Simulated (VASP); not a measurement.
**K: relaxation of cell and atoms with PBE**

The system is K.

```
K
1.0
     4.86543   -2.90156    0.00000
     4.86543    2.90156    0.00000
    -2.71758    0.00000   12.59707
K
4
Direct
  0.05040 0.05040 0.09960
  0.94960 0.94960 0.90040
  0.50500 0.50500 0.60000
  0.49500 0.49500 0.40000
```

- Program: VASP 6.6.1
- Task: relaxation of cell and atoms
- Functional: PBE
- Potentials or basis: VASP PAW PBE potentials, release 64 (K_sv)
- Cutoff: 600 eV
- k mesh: 4 × 4 × 2
- Occupations: gaussian, width 0.1 eV
- Spin: no spin polarisation
- Dipole correction: no
- Further INCAR settings: ALGO = Normal; EDIFF = 1e-07; IBRION = 2; EDIFFG = -0.04; NSW = 90; ISIF = 3

```
Relaxed volume                        : 75.29 Å³/atom
Relaxed cell                          : a = 4.585 Å, b = 4.585 Å, c = 16.462 Å, α = 96.48°, β = 96.48°, γ = 61.38°
Space group after relaxing (to 0.1 Å) : C2/m (No. 12)
Energy gained by relaxing             : 667.8 meV/atom
Ionic steps                           : 12
Pressure after relaxing               : 0.0 GPa
Largest force after relaxing          : 0.039 eV/Å
Band gap on the k mesh                : zero (bands 18 and 19 overlap by 1.92 eV)
```

Forces in eV/Å, atoms in the order of the input:
```
K    0.021  0.000  0.032
K   -0.021  0.000 -0.032
K   -0.016  0.000  0.034
K    0.016  0.000 -0.034
```

Step by step:
```
step  energy change (eV)  largest force (eV/Å)  pressure (GPa)  volume (Å³)
   1              0.0000                2.5995            1.00       355.67
   2             -1.6547                0.8038           -0.09       382.02
   3             -1.9955                0.4972           -0.27       393.17
   4             -2.3126                0.1664           -0.52       412.57
   5             -2.3441                0.1161           -0.56       417.51
   6             -2.3538                0.0950           -0.57       420.03
   7             -2.4682                0.0889           -0.52       390.58
   8             -2.6640                0.0544           -0.07       310.01
   9             -2.6652                0.0489            0.02       301.36
  10             -2.6655                0.0503            0.00       303.71
  11             -2.6677                0.0474            0.00       303.09
  12             -2.6714                0.0385            0.02       301.17
```

Final structure:
```
K
1.0
     3.94282   -2.34033    0.00913
     3.94282    2.34033    0.00913
    -2.19865    0.00000   16.31437
K
4
Cartesian
  0.2517 0.0000 2.0984
  5.4353 0.0000 14.2342
  2.5968 0.0000 10.2609
  3.0902 0.0000 6.0717
```

Levels at points of the mesh, in eV from the Fermi level:
```
           k point  band 13  band 14  band 15  band 16  band 17  band 18  band 19  band 20  band 21  band 22
(0.00, 0.00, 0.00)   -15.67   -15.67   -15.67   -15.67    -2.16    -1.58    -1.48     0.06     0.28     2.18
(0.50, 0.00, 0.00)   -15.68   -15.68   -15.68   -15.68     0.22     0.23     0.57     0.62     0.80     0.85
(0.50, 0.50, 0.00)   -15.69   -15.69   -15.69   -15.67     0.27     0.44     0.52     0.62     1.00     1.17
(0.00, 0.00, 0.50)   -15.67   -15.67   -15.67   -15.67    -2.00    -2.00    -0.79    -0.79     1.26     1.26
(0.50, 0.00, 0.50)   -15.69   -15.68   -15.68   -15.68     0.21     0.38     0.38     0.48     1.00     1.17
(0.50, 0.50, 0.50)   -15.69   -15.69   -15.68   -15.68     0.32     0.34     0.57     0.66     0.91     1.04
```

Run time: 13 min on 1 thread of Intel(R) Xeon(R) 6975P-C (Granite Rapids), with other jobs on the host, peak memory 0.63 GiB.

Caveat: the volume moved by over 15 % at a fixed basis, so the end points are rough.
